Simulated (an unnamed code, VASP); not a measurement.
## Rb in VASP and in the unnamed code

File INCAR:

```
SYSTEM = Rb
  PREC = Accurate
  ENCUT = 520
  EDIFF = 1E-7
  ISMEAR = 0
  SIGMA = 0.1
  LREAL = .False.
  LASPH = .True.
  NELM = 100
  ALGO = Fast
  ISIF = 2
  LWAVE = .False.
  LCHARG = .False.
  GGA = CA
  NBANDS = 16
```

File KPOINTS:

```
Automatic mesh
0
Gamma
  12 12 12
  0 0 0
```

Contents of POSCAR:

```
Rb
1.0
   -2.3031696524      2.3031696524      8.2181351190
    2.3031696524     -2.3031696524      8.2181351190
    2.3031696524      2.3031696524     -8.2181351190
Rb
2
Direct
    0.2500000000      0.7500000000      0.5000000000
    0.5000000000      0.5000000000      0.0000000000
```

Input for the unnamed code:

```yaml
crystal:
  lattice:
    - [-2.3031696524, 2.3031696524, 8.218135119]
    - [2.3031696524, -2.3031696524, 8.218135119]
    - [2.3031696524, 2.3031696524, -8.218135119]
  atoms:
    - { symbol: Rb, position: [0.25, 0.75, 0.5] }
    - { symbol: Rb, position: [0.5, 0.5, 0.0] }
basis:
  ecutwfc: 420
kpoints:
  mp_grid: { grid: [12, 12, 12] }
hamiltonian:
  xc: lda
scf:
  occupations: { method: gaussian, width: 0.1 }
output:
  forces: true
  stress: true
  eigenvalues: true
```

Alike in both runs: task single point; functional LDA; k mesh 12 × 12 × 12; occupations gaussian, width 0.1 eV; no spin polarisation.

|  | VASP | unnamed code |
| --- | --- | --- |
| version | VASP 6.6.1 | unnamed code |
| potentials or method | VASP PAW LDA potentials, release 64 (Rb_sv) | scalar-relativistic, plane waves, PAW |
| plane-wave cutoff (eV) | 520 | 420 |
| valence electrons in the cell | 18 | 18 |

|  | VASP | unnamed code | unnamed code less VASP |
| --- | --- | --- | --- |
| gap on the k mesh at the Fermi level (eV) | none | none | - |
| pressure (GPa) | -0.2 | -0.2 | +0.01 |

LDA's correlation is that of Perdew and Zunger in VASP and of Perdew and Wang (1992) in the unnamed code. A gap of «none» marks a metal or a gap that the smearing closes.

Cost of the runs:

- unnamed code: 13 s of wall time on 1 thread (processor not recorded), started by `dft run input.yaml --threads 1 --pin off --max-ram 1331MiB --backend cpu --events-out ev --progress --plain --runs-dir out`.

Each run was timed once on a host shared with other jobs, which can slow it. A time includes anything else that the run computed. The unnamed code was a development build.
